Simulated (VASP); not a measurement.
Set up this calculation in VASP 6.6.1, as the native input.

- Task: single point
- Functional: r2SCAN
- Potentials or basis: VASP PAW PBE potentials, release 64 (Fe)
- Cutoff: 660 eV
- k mesh: 13 × 12 × 7
- Occupations: fermi-dirac, width 0.05 eV
- Spin: no spin polarisation
- Dipole correction: no
- Further INCAR settings: ALGO = Normal; EDIFF = 1e-06; NBANDS = 15

The system is Fe.

```
Fe
1.0
     2.41537    0.00000    0.00000
     1.20126    2.35867    0.00000
     0.00726   -0.00016    4.27309
Fe
2
Cartesian
  3.0155 1.8173 3.2048
  0.6084 0.5412 1.0683
```

One way to write it, as run:

POSCAR

```
Fe
1.0
    2.4153734936      0.0000000000      0.0000000000
    1.2012560615      2.3586740141      0.0000000000
    0.0072576999     -0.0001609533      4.2730867543
Fe
2
Direct
    0.8630046300      0.7705153400      0.7500009000
    0.1369953700      0.2294846600      0.2499991000
```

INCAR.step1

```
PREC     = Accurate       # precision mode
ENCUT    = 660            # plane-wave cutoff, eV
ISMEAR   = -1             # smearing method
SIGMA    = 0.05           # smearing width, eV
LREAL    = F              # projectors in reciprocal space
LASPH    = T              # aspherical terms in the spheres
NELM     = 120            # most SCF steps
NBANDS   = 15             # bands
GGA      = PE             # functional
ALGO     = Normal         # electronic algorithm
EDIFF    = 1E-5           # SCF threshold, eV
LWAVE    = T              # write WAVECAR
LCHARG   = F              # write CHGCAR
GGA_COMPAT= F
```

INCAR.step2

```
PREC     = Accurate       # precision mode
ENCUT    = 660            # plane-wave cutoff, eV
EDIFF    = 1E-6           # SCF threshold, eV
ISMEAR   = -1             # smearing method
SIGMA    = 0.05           # smearing width, eV
LREAL    = F              # projectors in reciprocal space
LASPH    = T              # aspherical terms in the spheres
NELM     = 120            # most SCF steps
ALGO     = Normal         # electronic algorithm
ISIF     = 2              # what is computed and relaxed
LWAVE    = F              # write WAVECAR
LCHARG   = F              # write CHGCAR
METAGGA  = R2SCAN         # meta-GGA
LMIXTAU  = T            
NBANDS   = 15             # bands
ISTART   = 1            
GGA_COMPAT= F
```

KPOINTS

```
regular mesh
0
Gamma
  13 12 7
```

Potentials or basis: VASP PAW PBE potentials, release 64 (Fe).

Launch:

```bash
$ cat potpaw_PBE.64/Fe/POTCAR > POTCAR
$ cp INCAR.step1 INCAR
$ mpirun -np 1 vasp_std > vasp.out
$ cp INCAR.step2 INCAR
$ mpirun -np 1 vasp_std > vasp.out
```

Results of the run:

* Pressure: -38.2 GPa
* Largest force: 0.447 eV/Å
* Band gap on the k mesh: zero (bands 8 and 9 overlap by 1.42 eV)

Caveat: the stress differs along the axes, from -46 to -23 GPa; the PAW data sets were made with another functional, which shifts forces and pressure a little; the run has no spin polarisation.

Run time: 17 min on 1 thread of Oxide Virtual Turin-like Processor (shared host), peak memory 0.32 GiB.
